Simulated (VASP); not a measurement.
**Te2Mo: single point with r2SCAN**

System: Te2Mo, a slab with vacuum.

```
Te Mo
1.0
     3.56023    0.00000    0.00000
    -1.78012    3.08325    0.00000
     0.00000    0.00000   17.52406
Te Mo
2 1
Direct
  0.31202 0.67117 0.89262
  0.26679 0.63909 0.09895
  0.08786 0.02307 0.00842
```

This cell differs from its parent crystal: atoms moved at random.

- Program: VASP 6.6.1
- Task: single point
- Functional: r2SCAN
- Potentials or basis: VASP PAW PBE potentials, release 64 (Te, Mo_sv)
- Cutoff: 520 eV
- k mesh: 12 × 12 × 2
- Occupations: gaussian, width 0.05 eV
- Spin: no spin polarisation

The largest force is 7.486 eV/Å and the band gap on the k mesh is 0.23 eV (least direct gap 0.61 eV).

Forces in eV/Å, atoms in the order of the input:
```
Te   1.335  0.290  1.052
Te   3.505  0.244  4.634
Mo  -4.840 -0.533 -5.685
```

Levels at points of the mesh, in eV from the valence-band top:
```tsv
k point	band 11	band 12	band 13	band 14	band 15	band 16
(0.00, 0.00, 0.00)	-1.79	-0.75	-0.37	1.44	1.87	2.59
(0.50, 0.00, 0.00)	-2.08	-1.08	-0.42	0.83	1.38	1.80
(0.00, 0.50, 0.00)	-2.54	-1.86	0.00	0.61	1.19	1.51
(0.50, 0.50, 0.00)	-2.69	-1.97	-0.24	0.51	1.14	2.04
(0.00, 0.00, 0.50)	-1.79	-0.75	-0.37	1.44	1.87	2.59
(0.50, 0.00, 0.50)	-2.08	-1.08	-0.42	0.83	1.38	1.80
(0.00, 0.50, 0.50)	-2.54	-1.86	0.00	0.61	1.19	1.51
(0.50, 0.50, 0.50)	-2.69	-1.97	-0.24	0.51	1.14	2.04
```

It took 25 min on 1 thread of Intel(R) Xeon(R) 6975P-C (Granite Rapids) (shared host), peak memory 0.74 GiB.

Caveat: the cell differs from its parent crystal (atoms moved at random); there is no dipole correction, which matters where the two faces differ; the PAW data sets were made with another functional, which shifts forces and pressure a little; spin-orbit coupling is left out, which moves the levels of the heavy elements.
